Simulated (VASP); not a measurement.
# BeCr2 (P6/mmm) in VASP: a series of runs

The runs below take BeCr2 through single point, relaxation of cell and atoms, with r2SCAN.

Program: VASP 6.6.1. These are calculated values, not measurements. Logs are shortened: lines on timing, memory, paths and dates and some standing lists are left out, and cuts for length are marked.

## Step 1: The cell of the first run

It takes space group P6/mmm (No. 191, hexagonal). The conventional cell has a = 3.975 Å, b = 3.975 Å, c = 2.332 Å, α = 90.00°, β = 90.00°, γ = 120.00°. Within 3.1 Å of Be (site symmetry 6/mmm) lie 2 Be at 2.33 Å and 12 Cr at 2.57 Å. Cr (site symmetry -6m2) has 5 Cr at 2.29 to 2.33 Å and 6 Be at 2.57 Å within 3.0 Å.

## Step 2: Single point, r2SCAN

Contents of POSCAR:

```
BeCr2
1.0
    3.9748795378      0.0000000000      0.0000000000
   -1.9874397689      3.4423466567      0.0000000000
    0.0000000000      0.0000000000      2.3318950069
Be Cr
1 2
Direct
    0.0000000000      0.0000000000      0.0000000000
    0.3333333333      0.6666666667      0.5000000000
    0.6666666667      0.3333333333      0.5000000000
```

Contents of INCAR.step1:

```
PREC = Accurate ; ENCUT = 520
ISMEAR = 0 ; SIGMA = 0.1
LREAL = False ; LASPH = True
NELM = 60 ; NBANDS = 20
GGA = PE ; ALGO = Normal
EDIFF = 1E-4 ; LWAVE = True
LCHARG = False
```

Contents of INCAR.step2:

```
PREC = Accurate ; ENCUT = 520
EDIFF = 1E-6 ; ISMEAR = 0
SIGMA = 0.1 ; LREAL = False
LASPH = True ; NELM = 60
ALGO = Normal ; ISIF = 2
LWAVE = False ; LCHARG = False
METAGGA = R2SCAN ; LMIXTAU = True
NBANDS = 20 ; ISTART = 1
```

Contents of KPOINTS:

```
Automatic mesh
0
Gamma
  6 6 6
```

Potentials or basis: VASP PAW PBE potentials, release 64 (Be, Cr_pv).

The run is started by

```sh
cat potpaw_PBE.64/Be/POTCAR potpaw_PBE.64/Cr_pv/POTCAR > POTCAR
cp INCAR.step1 INCAR
mpirun -np 1 vasp_std > vasp.out
cp INCAR.step2 INCAR
mpirun -np 1 vasp_std > vasp.out
```

OUTCAR:

```text
PREC = Accurate
   ENCUT = 520
   EDIFF = 1E-6
   ISMEAR = 0
   LREAL = False
   LASPH = True
   NELM = 60
   ISIF = 2
   METAGGA = R2SCAN
   ISTART = 1

 ion  position               nearest neighbor table
   1  0.000  0.000  0.000-   2 2.57   3 2.57   2 2.57   3 2.57   2 2.57   2 2.57   3 2.57   3 2.57
                             3 2.57   3 2.57   2 2.57   2 2.57
   2  0.333  0.667  0.500-   3 2.29   3 2.29   3 2.29   1 2.57   1 2.57   1 2.57   1 2.57   1 2.57
                             1 2.57
   3  0.667  0.333  0.500-   2 2.29   2 2.29   2 2.29   1 2.57   1 2.57   1 2.57   1 2.57   1 2.57
                             1 2.57

  LATTYP: Found a hexagonal cell.
 ALAT       =     3.9748795378
 C/A-ratio  =     0.5866580320

  Lattice vectors:

 A1 = (   3.9748795378,   0.0000000000,   0.0000000000)
 A2 = (  -1.9874397689,   3.4423466567,   0.0000000000)
 A3 = (   0.0000000000,   0.0000000000,   2.3318950069)

Analysis of symmetry for initial positions (statically):
=====================================================================
 Subroutine PRICEL returns:
 Original cell was already a primitive cell.

 Routine SETGRP: Setting up the symmetry group for a
 hexagonal supercell.

 Subroutine GETGRP returns: Found 24 space group operations
 (whereof 24 operations were pure point group operations)
 out of a pool of 24 trial point group operations.

The static configuration has the point symmetry D_6h.

Analysis of symmetry for dynamics (positions and initial velocities):
=====================================================================
 Subroutine PRICEL returns:
 Original cell was already a primitive cell.

 Routine SETGRP: Setting up the symmetry group for a
 hexagonal supercell.

 Subroutine GETGRP returns: Found 24 space group operations
 (whereof 24 operations were pure point group operations)
 out of a pool of 24 trial point group operations.

The dynamic configuration has the point symmetry D_6h.

 Subroutine INISYM returns: Found 24 space group operations
 (whereof 24 operations are pure point group operations),
 and found     1 'primitive' translations

----------------------------------------------------------------------------------------

                                     Primitive cell

  volume of cell :      31.9071

[... 80 lines left out ...]
 SYSTEM =  unknown system
   PREC   = accura    normal or accurate (medium, high low for compatibility)
   ISTART =      1    job   : 0-new  1-cont  2-samecut
   ICHARG =      0    charge: 1-file 2-atom 10-const
   ISPIN  =      1    spin polarized calculation?
   LNONCOLLINEAR =      F non collinear calculations
   LSORBIT =      F    spin-orbit coupling
   LASPH  =      T    aspherical Exc in radial PAW
   ENCUT  =  520.0 eV  38.22 Ry    6.18 a.u.   7.39  7.39  4.34*2*pi/ulx,y,z
   NELM   =     60;   NELMIN=  2; NELMDL=  0     # of ELM steps
   EDIFF  = 0.1E-05   stopping-criterion for ELM
   LREAL  =      F    real-space projection
[... 7 lines left out ...]
   TEBEG  =    0.0;   TEEND  =   0.0 temperature during run
   PSTRESS=    0.0 pullay stress
   NELECT =      26.0000    total number of electrons
   NUPDOWN=      -1.0000    fix difference up-down
   EMIN   =  10.00;   EMAX   =-10.00  energy-range for DOS
   EFERMI =   0.00;   METHOD = LEGACY
   ISMEAR =     0;   SIGMA  =   0.10  broadening in eV -4-tet -1-fermi 0-gaus
   EFERMI_NEDOS =   21; number of points for ismear=-14 and -15
   IALGO  =     38    algorithm
   IMIX   =      4    mixing-type and parameters
     AMIX     =   0.40;   BMIX     =  1.00
     AMIX_MAG =   1.60;   BMIX_MAG =  1.00
  volume/ion in A,a.u.               =      10.64        71.77
  Fermi-wavevector in a.u.,A,eV,Ry     =   1.529103  2.889586 31.812546  2.338156
  Thomas-Fermi vector in A             =   2.636770
   LORBIT       =      0    0 simple, 1 ext, 2 COOP (PROOUT), +10 PAW based schemes
   METAGGA = R2SCAN    functional components
   LHFCALC =     F    Hartree Fock is set to
   AEXX    =    0.0000 exact exchange contribution
   IVDW    =     0    specifies the selected vdW correction
   LEPSILON=     F    determine dielectric tensor
   LRPA    =     F    only Hartree local field effects (RPA)
 non-spin polarized calculation
 Gauss-broadening in eV      SIGMA  =   0.10
  energy-cutoff  :      520.00
  volume of cell :       31.91
 maximum number of plane-waves:       879
 NGX is ok and might be reduce to    30
   NGX = 15   NGY = 15   NGZ =  9

 number of electron      26.0000012 magnetization

 Free energy of the ion-electron system (eV)
  ---------------------------------------------------
  ext. energy  EPLUGINS =         0.00000000
  ---------------------------------------------------
  free energy    TOTEN  =       -33.39603152 eV

  energy without entropy =      -33.38190562  energy(sigma->0) =      -33.38896857

 E-fermi :   9.5772     XC(G=0): -13.7848

 val. band max:        9.5638305180   @ k =   0.3333  -0.0000   0.5000
 cond. band min:       9.6225684787   @ k =   0.1667   0.1667   0.3333
 fundamental gap:      0.0587379607
 Fermi energy:         9.5771591152

 k-point     1 :       0.0000    0.0000    0.0000
  band No.  band energies     occupation
      1     -35.5224      2.00000
      2     -35.5224      2.00000
      3     -34.7305      2.00000
      4     -34.7097      2.00000
      5     -34.7097      2.00000
      6     -34.5628      2.00000
[... 541 lines left out ...]
     19      13.1747      0.00000
     20      13.4701      0.00000

 [... further k-points ...]

------------------------ aborting loop because EDIFF is reached ----------------------------------------

  FORCE on cell =-STRESS in cart. coord.  units (eV):
  Direction    XX          YY          ZZ          XY          YZ          ZX
  --------------------------------------------------------------------------------------
  -------------------------------------------------------------------------------------
  Total        0.1661946      0.1661946      0.1260377      0.0000000     -0.0000000      0.0000000
  in kB        8.3452595      8.3452595      6.3288317      0.0000000     -0.0000000      0.0000000
  external PRESSURE =       7.6731169 kB  Pullay stress =       0.0000000 kB

 VOLUME and BASIS-vectors are now :
 -----------------------------------------------------------------------------
  energy-cutoff  :      520.00
  volume of cell :       31.91
      direct lattice vectors                 reciprocal lattice vectors
     3.974879538  0.000000000  0.000000000     0.251579951  0.145249753  0.000000000
    -1.987439769  3.442346657  0.000000000     0.000000000  0.290499505  0.000000000
     0.000000000  0.000000000  2.331895007     0.000000000  0.000000000  0.428835774

 POSITION                                       TOTAL-FORCE (eV/Angst)
 -----------------------------------------------------------------------------------
      0.00000      0.00000      0.00000        -0.000000     -0.000000      0.000000
     -0.00000      2.29490      1.16595        -0.000000     -0.000000      0.000000
      1.98744      1.14745      1.16595         0.000000      0.000000      0.000000
 -----------------------------------------------------------------------------------
    total drift:                               -0.000000      0.000000      0.000000

  FREE ENERGIE OF THE ION-ELECTRON SYSTEM (eV)
  ---------------------------------------------------
  free  energy   TOTEN  =       -33.3960315196 eV

  energy  without entropy=      -33.3819056176  energy(sigma->0) =      -33.38896857
```

OSZICAR.step1:

```text
N       E                     dE             d eps       ncg     rms          rms(c)
DAV:   1     0.260448671481E+03    0.26045E+03   -0.15694E+04  1120   0.154E+03
DAV:   2    -0.164641434160E+02   -0.27691E+03   -0.26908E+03  1128   0.437E+02
DAV:   3    -0.257063425246E+02   -0.92422E+01   -0.90114E+01  1288   0.950E+01
DAV:   4    -0.258331356336E+02   -0.12679E+00   -0.12673E+00  1268   0.106E+01
DAV:   5    -0.258373257051E+02   -0.41901E-02   -0.41898E-02  1400   0.192E+00    0.189E+01
DAV:   6    -0.226834447597E+02    0.31539E+01   -0.25940E+01  1256   0.530E+01    0.555E+00
DAV:   7    -0.222319590681E+02    0.45149E+00   -0.31163E+00  1204   0.185E+01    0.219E+00
DAV:   8    -0.222037479161E+02    0.28211E-01   -0.11113E-01  1260   0.336E+00    0.671E-01
DAV:   9    -0.222021430756E+02    0.16048E-02   -0.13077E-02  1488   0.811E-01    0.235E-01
DAV:  10    -0.222021774150E+02   -0.34339E-04   -0.17600E-03  1296   0.417E-01    0.816E-02
DAV:  11    -0.222021317691E+02    0.45646E-04   -0.40987E-04  1248   0.219E-01
   1 F= -.22202132E+02 E0= -.22193192E+02  d E =-.178796E-01
```

Run time: 36 s. Hardware: 1 thread of Intel Xeon 6975P-C (Granite Rapids), shared host; peak memory 0.15 GiB.

Results:

| Quantity | Value |
| --- | --- |
| Free energy | -33.3960 eV |
| Pressure | 0.8 GPa |
| Band gap on the k mesh | zero (bands 13 and 14 overlap by 1.43 eV) |

Stress tensor (GPa, compression positive):
```
0.83 0.00 0.00
0.00 0.83 0.00
0.00 0.00 0.63
```

Caveat: the k points lie up to 0.45 Å⁻¹ apart, too coarse for converged energies and pressures of a metal; the PAW data sets were made with another functional, which shifts forces and pressure a little; the run has no spin polarisation.

## Step 3: Single point, r2SCAN, collinear spin, ferromagnetic start

This run uses another cell than the first one, of 9.70 Å³/atom.

Contents of POSCAR:

```
BeCr2
1.0
    3.1452659046      0.0000000000      0.0000000000
   -1.5726329523      2.7238801751      0.0000000000
    0.0000000000      0.0000000000      3.3960512259
Be Cr
1 2
Direct
    0.0000000000      0.0000000000      0.0000000000
    0.3333333333      0.6666666667      0.5000000000
    0.6666666667      0.3333333333      0.5000000000
```

Contents of INCAR.step1:

```
SYSTEM = BeCr2
  ALGO = Normal
  EDIFF = 1E-4
  ENCUT = 520
  GGA = PE
  ISMEAR = 0
  ISPIN = 2
  LASPH = .TRUE.
  LCHARG = .FALSE.
  LMAXMIX = 4
  LREAL = .FALSE.
  LWAVE = .TRUE.
  MAGMOM = 0 3 3
  NBANDS = 24
  NELM = 150
  PREC = Accurate
  SIGMA = 0.1
```

Contents of INCAR.step2:

```
SYSTEM = BeCr2
  ALGO = Normal
  EDIFF = 1E-7
  ENCUT = 520
  ISIF = 2
  ISMEAR = 0
  ISPIN = 2
  ISTART = 1
  LASPH = .TRUE.
  LCHARG = .FALSE.
  LMAXMIX = 4
  LMIXTAU = .TRUE.
  LORBIT = 11
  LREAL = .FALSE.
  LWAVE = .FALSE.
  MAGMOM = 0 3 3
  METAGGA = R2SCAN
  NBANDS = 24
  NELM = 150
  PREC = Accurate
  SIGMA = 0.1
```

Contents of KPOINTS:

```
k-points
0
G
  6 6 6
  0 0 0
```

Potentials or basis: VASP PAW PBE potentials, release 64 (Be, Cr_pv).

The run is started by

```sh
cat potpaw_PBE.64/Be/POTCAR potpaw_PBE.64/Cr_pv/POTCAR > POTCAR
cp INCAR.step1 INCAR
mpirun -np 1 vasp_std > vasp.out
cp INCAR.step2 INCAR
mpirun -np 1 vasp_std > vasp.out
```

Wall time 47 s (1 thread of Intel Xeon 6975P-C (Granite Rapids), shared host); peak memory 0.18 GiB.

Results (log left out):

* Free energy: -27.7148 eV
* Pressure: 90.8 GPa
* Band gap on the k mesh: zero (filled and empty bands overlap)
* Net moment: -0.01 μB per cell
* Valence electrons inside the program's atomic spheres: Be 1.12; Cr 12.19

Stress tensor (GPa, compression positive):
```
127.92   0.00   0.00
  0.00 127.92   0.00
  0.00   0.00  16.43
```

Levels at points of the mesh, in eV from the Fermi level:
Spin up:
| k point | band 11 | band 12 | band 13 | band 14 | band 15 | band 16 |
| --- | --- | --- | --- | --- | --- | --- |
| (0.00, 0.00, 0.00) | -1.72 | -1.72 | 0.06 | 0.06 | 1.26 | 2.22 |
| (0.50, 0.00, 0.00) | -3.62 | -2.48 | -1.09 | 0.19 | 0.80 | 3.48 |
| (0.00, 0.00, 0.50) | -1.92 | -1.28 | -1.28 | 0.12 | 0.12 | 1.16 |
| (0.50, 0.00, 0.50) | -3.75 | -1.20 | 0.01 | 1.95 | 1.97 | 3.34 |
Spin down:
```csv
k point,band 9,band 10,band 11,band 12,band 13,band 14,band 15,band 16,band 17,band 18
"(0.00, 0.00, 0.00)",-2.55,-2.55,-1.72,-1.72,0.06,0.06,1.26,2.22,2.22,2.36
"(0.50, 0.00, 0.00)",-3.93,-3.86,-3.62,-2.48,-1.09,0.19,0.79,3.48,3.74,4.24
"(0.00, 0.00, 0.50)",-3.07,-3.07,-1.92,-1.28,-1.28,0.11,0.11,1.16,1.16,3.28
"(0.50, 0.00, 0.50)",-4.72,-3.78,-3.75,-1.21,0.01,1.94,1.97,3.34,3.64,4.27
```

Caveat: the k points lie up to 0.38 Å⁻¹ apart, too coarse for converged energies and pressures of a metal; atoms lie so close that the PAW spheres overlap strongly, which falsifies energies and pressures; the PAW data sets were made with another functional, which shifts forces and pressure a little.

## Step 4: Relaxation of cell and atoms, r2SCAN

This run uses another cell than the first one, of 9.70 Å³/atom.

POSCAR is that of step 3.

Contents of INCAR.step1:

```
ALGO = Normal
EDIFF = 1E-4
ENCUT = 600
GGA = PE
ISMEAR = 0
LASPH = True
LCHARG = False
LREAL = False
LWAVE = True
NELM = 100
PREC = Accurate
SIGMA = 0.1
```

Contents of INCAR.step2:

```
ALGO = Normal
EDIFF = 1E-6
EDIFFG = -0.04
ENCUT = 600
IBRION = 2
ISIF = 3
ISMEAR = 0
ISTART = 1
LASPH = True
LCHARG = False
LMIXTAU = True
LREAL = False
LWAVE = False
METAGGA = R2SCAN
NELM = 100
NSW = 90
PREC = Accurate
SIGMA = 0.1
```

Contents of KPOINTS:

```
k-points
0
Gamma
  6 6 6
```

The run is started by

```sh
cat potpaw_PBE.64/Be/POTCAR potpaw_PBE.64/Cr_pv/POTCAR > POTCAR
cp INCAR.step1 INCAR
mpirun -np 1 vasp_std > vasp.out
cp INCAR.step2 INCAR
mpirun -np 1 vasp_std > vasp.out
```

It took 8.1 min on 1 thread of Intel Xeon 6975P-C (Granite Rapids), shared host; peak memory 0.18 GiB.

It converged, with:

- Free energy: -33.3778 eV
- Relaxed volume: 10.65 Å³/atom
- Relaxed cell: a = 3.975 Å, b = 3.975 Å, c = 2.336 Å, α = 90.00°, β = 90.00°, γ = 120.00°
- Space group after relaxing (to 0.1 Å): P6/mmm (No. 191)
- Energy gained by relaxing: 1887.4 meV/atom
- Ionic steps: 13
- Pressure after relaxing: -0.1 GPa
- Band gap on the k mesh: zero (bands 13 and 14 overlap by 1.44 eV)

Step by step:
```csv
step,energy change (eV),largest force (eV/Å),pressure (GPa),volume (Å³)
1,0.0000,0.0000,90.73,29.10
2,-0.6550,0.0000,-32.34,57.51
3,-3.0880,0.0000,-11.84,40.92
4,-3.0932,0.0000,-10.48,40.52
5,-4.1031,0.0000,-14.00,37.89
6,-3.0737,0.0000,74.78,26.92
7,-4.5541,0.0000,-13.18,36.21
8,-5.6622,0.0000,-0.64,31.98
9,-5.6589,0.0000,0.99,31.77
10,-5.6615,0.0000,-1.06,32.13
11,-5.6620,0.0000,-0.55,32.03
12,-5.6619,0.0000,0.58,31.87
13,-5.6622,0.0000,-0.08,31.96
```

Final structure:
```yaml
crystal:
  lattice:
    - [3.97453, 0.00000, 0.00000]
    - [-1.98726, 3.44204, 0.00000]
    - [0.00000, 0.00000, 2.33586]
  atoms:
    - { symbol: Be, position: [0.00000, 0.00000, 0.00000] }
    - { symbol: Cr, position: [0.33333, 0.66667, 0.50000] }
    - { symbol: Cr, position: [0.66667, 0.33333, 0.50000] }
```

Levels at points of the mesh, in eV from the Fermi level:
```
           k point  band 9  band 10  band 11  band 12  band 13  band 14  band 15  band 16  band 17
(0.00, 0.00, 0.00)   -3.34    -3.34    -2.26    -1.32    -1.32     1.07     1.07     2.39     3.56
(0.50, 0.00, 0.00)   -3.40    -2.86    -2.71    -2.34    -0.80     0.88     1.21     1.30     2.08
(0.00, 0.00, 0.50)   -3.33    -2.22    -1.06    -1.06    -0.44    -0.44    -0.20    -0.20     3.24
(0.50, 0.00, 0.50)   -3.25    -2.63    -1.43    -1.34    -0.74     0.35     1.95     2.76     3.09
```

Caveat: the k points lie up to 0.45 Å⁻¹ apart in the final cell, too coarse for converged energies and pressures of a metal; a cell axis changed by over 15 % at a fixed basis, so the end point is rough; the PAW data sets were made with another functional, which shifts forces and pressure a little; the run has no spin polarisation.

[end of part 1 of 2]
